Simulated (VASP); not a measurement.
BAs:

```
B As
1.0
     2.92516    0.00000    0.00000
     0.00000    2.92516    0.00000
     0.00000    0.00000    2.92516
B As
1 1
Direct
  0.00000 0.00000 0.00000
  0.50000 0.50000 0.50000
```

Base run:

```yaml
Program: VASP 6.6.1
Functional: r2SCAN
Potentials_or_basis: VASP PAW PBE potentials, release 64 (B, As)
Cutoff: 550 eV
k_mesh: 6 × 6 × 6
Occupations: fermi-dirac, width 0.2 eV
Spin: no spin polarisation
```

Its results: band gap on the k mesh zero (bands 4 and 5 overlap by 5.92 eV); pressure 2.1 GPa.

The run is repeated on the same cell with these changes: occupations from fermi-dirac, width 0.2 eV to fermi-dirac, width 0.02 eV; dispersion from none to rVV10. What comes out?

Band gap on the k mesh zero (bands 4 and 5 overlap by 5.92 eV); pressure 1.5 GPa.

Caveats: the structure was generated, so it needn't be the stable form of BAs; the PAW data sets were made with another functional, which shifts forces and pressure a little.

Of two timed runs behind this (inputs of 2 atoms), the shorter needed 19 s of wall time and the longer 37 s, on one MPI rank of Intel Xeon Platinum 8259CL (Skylake/Cascade Lake). For example: r2SCAN single point, 19 s. Launch command: `mpirun -np 1 vasp_std > vasp.out`. The hosts were shared with other jobs.
